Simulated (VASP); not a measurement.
# B6C (P4/mmm) in VASP: further runs, part 2 of 2

VASP 6.6.1.

### Step 3. Relaxation of cell and atoms, PBE

This run uses another cell than the first one, of 10.34 Å³/atom.

File INCAR:

```
SYSTEM = B6C
PREC = Accurate
ENCUT = 600
EDIFF = 1E-7
ISMEAR = 0
SIGMA = 0.2
LREAL = .False.
LASPH = .True.
NELM = 120
ALGO = Normal
ISIF = 3
LWAVE = .False.
LCHARG = .False.
GGA = PE
IBRION = 2
NSW = 36
EDIFFG = -0.08
GGA_COMPAT = .False.
NELMIN = 4
```

File KPOINTS:

```
regular mesh
0
Gamma
  5 5 3
  0 0 0
```

File POSCAR:

```
B6C
1.0
    3.6467973600      0.0000000000      0.0000000000
    0.0000000000      3.6467973600      0.0000000000
    0.0000000000      0.0000000000      5.4408491600
B C
6 1
Direct
    0.0000000000      0.5000000000      0.1189292800
    0.5000000000      0.0000000000      0.1189292800
    0.0000000000      0.5000000000      0.8810707200
    0.5000000000      0.0000000000      0.8810707200
    0.0000000000      0.0000000000      0.1240491500
    0.0000000000      0.0000000000      0.8759508500
    0.5000000000      0.5000000000      0.5000000000
```

Potentials or basis: VASP PAW PBE potentials, release 64 (B, C).

On the command line:

```console
$ cat potpaw_PBE.64/B/POTCAR potpaw_PBE.64/C/POTCAR > POTCAR
$ mpirun -np 1 vasp_std > vasp.out
```

OUTCAR:

```text
SYSTEM = B6C
   PREC = Accurate
   ENCUT = 600
   EDIFF = 1E-7
   ISMEAR = 0
   LREAL = .False.
   LASPH = .True.
   NELM = 120
   ISIF = 3
   GGA = PE
   IBRION = 2
   NSW = 36
   EDIFFG = -0.08
   NELMIN = 4

 ion  position               nearest neighbor table
   1  0.000  0.500  0.119-   3 1.29   5 1.82   5 1.82
   2  0.500  0.000  0.119-   4 1.29   5 1.82   5 1.82
   3  0.000  0.500  0.881-   1 1.29   6 1.82   6 1.82
   4  0.500  0.000  0.881-   2 1.29   6 1.82   6 1.82
   5  0.000  0.000  0.124-   6 1.35   2 1.82   1 1.82   1 1.82   2 1.82
   6  0.000  0.000  0.876-   5 1.35   4 1.82   3 1.82   3 1.82   4 1.82
   7  0.500  0.500  0.500-

  LATTYP: Found a simple tetragonal cell.
 ALAT       =     3.6467973600
 C/A-ratio  =     1.4919526979

  Lattice vectors:

 A1 = (   3.6467973600,   0.0000000000,   0.0000000000)
 A2 = (   0.0000000000,   3.6467973600,   0.0000000000)
 A3 = (   0.0000000000,   0.0000000000,   5.4408491600)

Analysis of symmetry for initial positions (statically):
=====================================================================
 Subroutine PRICEL returns:
 Original cell was already a primitive cell.

 Routine SETGRP: Setting up the symmetry group for a
 simple tetragonal supercell.

 Subroutine GETGRP returns: Found 16 space group operations
 (whereof 16 operations were pure point group operations)
 out of a pool of 16 trial point group operations.

The static configuration has the point symmetry D_4h.

Analysis of symmetry for dynamics (positions and initial velocities):
=====================================================================
 Subroutine PRICEL returns:
 Original cell was already a primitive cell.

 Routine SETGRP: Setting up the symmetry group for a
 simple tetragonal supercell.

 Subroutine GETGRP returns: Found 16 space group operations
 (whereof 16 operations were pure point group operations)
 out of a pool of 16 trial point group operations.

The dynamic configuration has the point symmetry D_4h.

 Subroutine INISYM returns: Found 16 space group operations
 (whereof 16 operations are pure point group operations),
 and found     1 'primitive' translations

[... 97 lines left out ...]
   ISIF   =      3    stress and relaxation
   ISYM   =      2    0-nonsym 1-usesym 2-fastsym
   POTIM  = 0.5000    time-step for ionic-motion
   TEBEG  =    0.0;   TEEND  =   0.0 temperature during run
   PSTRESS=    0.0 pullay stress
   NELECT =      22.0000    total number of electrons
   NUPDOWN=      -1.0000    fix difference up-down
   EMIN   =  10.00;   EMAX   =-10.00  energy-range for DOS
   EFERMI =   0.00;   METHOD = LEGACY
   ISMEAR =     0;   SIGMA  =   0.20  broadening in eV -4-tet -1-fermi 0-gaus
   EFERMI_NEDOS =   21; number of points for ismear=-14 and -15
   IALGO  =     38    algorithm
   IMIX   =      4    mixing-type and parameters
     AMIX     =   0.40;   BMIX     =  1.00
     AMIX_MAG =   1.60;   BMIX_MAG =  1.00
  volume/ion in A,a.u.               =      10.34        69.76
  Fermi-wavevector in a.u.,A,eV,Ry     =   1.100827  2.080261 16.487813  1.211820
  Thomas-Fermi vector in A             =   2.237244
   LORBIT       =      0    0 simple, 1 ext, 2 COOP (PROOUT), +10 PAW based schemes
   GGA     = PE    functional components
   LHFCALC =     F    Hartree Fock is set to
   AEXX    =    0.0000 exact exchange contribution
   IVDW    =     0    specifies the selected vdW correction
   LEPSILON=     F    determine dielectric tensor
   LRPA    =     F    only Hartree local field effects (RPA)
 conjugate gradient relaxation of ions
 non-spin polarized calculation
 Gauss-broadening in eV      SIGMA  =   0.20
  energy-cutoff  :      600.00
  volume of cell :       72.36
 maximum number of plane-waves:      2435
 NGX is ok and might be reduce to    30

--------------------------------------- Ionic step        1  -------------------------------------------

 number of electron      22.0000001 magnetization

 Free energy of the ion-electron system (eV)
  ---------------------------------------------------
  ext. energy  EPLUGINS =         0.00000000
  ---------------------------------------------------
  free energy    TOTEN  =       -27.16459399 eV

  energy without entropy =      -27.12003699  energy(sigma->0) =      -27.14231549

 E-fermi :   2.7855     XC(G=0):  -9.9973

 val. band max:        2.7475108747   @ k =   0.0000   0.0000   0.0000
 cond. band min:       2.8424701808   @ k =   0.4000   0.0000   0.3333
 fundamental gap:      0.0949593061
 Fermi energy:         2.7854589307
[... 553 lines left out ...]
  FREE ENERGIE OF THE ION-ELECTRON SYSTEM (eV)
  ---------------------------------------------------
  free  energy   TOTEN  =       -36.3624685627 eV

  energy  without entropy=      -36.2966001215  energy(sigma->0) =      -36.32953434

[... ionic steps 4 to 21 ...]

--------------------------------------- Ionic step       22  -------------------------------------------

 number of electron      22.0000000 magnetization

------------------------ aborting loop because EDIFF is reached ----------------------------------------
[... 77 lines left out ...]
--------------------------------------- Ionic step       24  -------------------------------------------

 number of electron      22.0000000 magnetization

 Free energy of the ion-electron system (eV)
  ---------------------------------------------------
  ext. energy  EPLUGINS =         0.00000000
  ---------------------------------------------------
  free energy    TOTEN  =       -45.54817432 eV

  energy without entropy =      -45.53693897  energy(sigma->0) =      -45.54255665

 E-fermi :   7.8757     XC(G=0): -11.8462

 val. band max:        7.6143148786   @ k =   0.2000   0.0000   0.3333
 cond. band min:       8.0756928518   @ k =   0.0000   0.0000   0.3333
 fundamental gap:      0.4613779732
 Fermi energy:         7.8757287454
[... 248 lines left out ...]
  FREE ENERGIE OF THE ION-ELECTRON SYSTEM (eV)
  ---------------------------------------------------
  free  energy   TOTEN  =       -45.5481743249 eV

  energy  without entropy=      -45.5369389734  energy(sigma->0) =      -45.54255665

 reached required accuracy - stopping structural energy minimisation
```

CONTCAR:

```text
B6C
   1.00000000000000
     2.9125819614808881    0.0000000000000000   -0.0000000000000000
    -0.0000000000000000    2.9125819614808881   -0.0000000000000000
     0.0000000000000000    0.0000000000000000    5.7293495021569472
  B               C
     6     1
Direct
     0.0000000000000000    0.5000000000000000    0.3042407239621002
     0.5000000000000000    0.0000000000000000    0.3042407239621002
     0.0000000000000000    0.5000000000000000    0.6957592760378997
     0.5000000000000000    0.0000000000000000    0.6957592760378997
     0.0000000000000000    0.0000000000000000    0.1485868640011952
     0.0000000000000000    0.0000000000000000    0.8514131359988046
     0.5000000000000000    0.5000000000000000    0.5000000000000000

  0.00000000E+00  0.00000000E+00  0.00000000E+00
  0.00000000E+00  0.00000000E+00  0.00000000E+00
  0.00000000E+00  0.00000000E+00  0.00000000E+00
  0.00000000E+00  0.00000000E+00  0.00000000E+00
  0.00000000E+00  0.00000000E+00  0.00000000E+00
  0.00000000E+00  0.00000000E+00  0.00000000E+00
  0.00000000E+00  0.00000000E+00  0.00000000E+00
```

Run time: 5 min. Hardware: 1 thread of Intel Xeon (Emerald Rapids), shared host; peak memory 0.19 GiB.

Results:

```
Free energy                           : -45.5482 eV
Relaxed volume                        : 6.94 Å³/atom
Relaxed cell                          : a = 2.913 Å, b = 2.913 Å, c = 5.729 Å, α = 90.00°, β = 90.00°, γ = 90.00°
Space group after relaxing (to 0.1 Å) : P4/mmm (No. 123)
Energy gained by relaxing             : 2626.2 meV/atom
Ionic steps                           : 24
Pressure after relaxing               : -0.3 GPa
Largest force after relaxing          : 0.025 eV/Å
Band gap on the k mesh                : zero (bands 11 and 12 overlap by 0.73 eV)
```

Forces on the atoms (eV/Å):
```
B    0.000  0.000  0.002
B    0.000  0.000  0.002
B    0.000  0.000 -0.002
B    0.000  0.000 -0.002
B    0.000  0.000  0.025
B    0.000  0.000 -0.025
C    0.000  0.000  0.000
```

The path:
| step | energy change (eV) | largest force (eV/Å) | pressure (GPa) | volume (Å³) |
| --- | --- | --- | --- | --- |
| 1 | 0.0000 | 17.3261 | 32.69 | 72.36 |
| 2 | -9.1395 | 1.2247 | -27.04 | 92.87 |
| 3 | -9.1979 | 1.2233 | -26.91 | 93.27 |
| 4 | -12.6011 | 2.6477 | 6.65 | 66.80 |
| 5 | -12.6421 | 2.3342 | 1.65 | 68.50 |
| 6 | -14.1976 | 2.6549 | 1.19 | 63.77 |
| 7 | -15.3755 | 4.2825 | 16.29 | 50.74 |
| 8 | -15.6791 | 2.8596 | 2.08 | 58.01 |
| 9 | -16.2057 | 2.1116 | 4.09 | 54.31 |
| 10 | -17.0327 | 1.6421 | -13.60 | 54.80 |
| 11 | -16.7477 | 4.5579 | -19.44 | 55.20 |
| 12 | -17.1554 | 1.7940 | -16.53 | 54.92 |
| 13 | -17.2070 | 1.9231 | -19.37 | 55.04 |
| 14 | -17.4379 | 2.6586 | -14.94 | 53.10 |
| 15 | -17.4388 | 2.4694 | -15.30 | 53.22 |
| 16 | -17.8840 | 1.5886 | -10.04 | 51.31 |
| 17 | -18.2089 | 0.7721 | 2.54 | 48.43 |
| 18 | -18.2124 | 0.8802 | 4.36 | 48.09 |
| 19 | -18.2969 | 0.6930 | 3.22 | 48.15 |
| 20 | -18.3671 | 0.3702 | 1.56 | 48.32 |
| 21 | -18.3729 | 0.3527 | 1.75 | 48.28 |
| 22 | -18.3813 | 0.1030 | -0.14 | 48.57 |
| 23 | -18.3813 | 0.1271 | -0.23 | 48.58 |
| 24 | -18.3836 | 0.0250 | -0.31 | 48.60 |

Final structure:
```xyz
7
Lattice="2.9126 0.0000 0.0000 0.0000 2.9126 0.0000 0.0000 0.0000 5.7293" Properties=species:S:1:pos:R:3 pbc="T T T"
B     0.0000    1.4563    1.7431
B     1.4563    0.0000    1.7431
B     0.0000    1.4563    3.9862
B     1.4563    0.0000    3.9862
B     0.0000    0.0000    0.8513
B     0.0000    0.0000    4.8780
C     1.4563    1.4563    2.8647
```

Levels at points of the mesh, in eV from the Fermi level:
```csv
k point,band 8,band 9,band 10,band 11,band 12,band 13,band 14,band 15
"(0.00, 0.00, 0.00)",-4.02,-3.89,-1.30,-0.53,-0.53,0.93,2.83,3.80
```

Caveat: the k points lie up to 0.43 Å⁻¹ apart in the final cell, too coarse for converged energies and pressures of a metal; the volume moved by over 15 % at a fixed basis, so the end points are rough.

The gap in the log of VASP goes by the Fermi energy; the results here count the filled bands.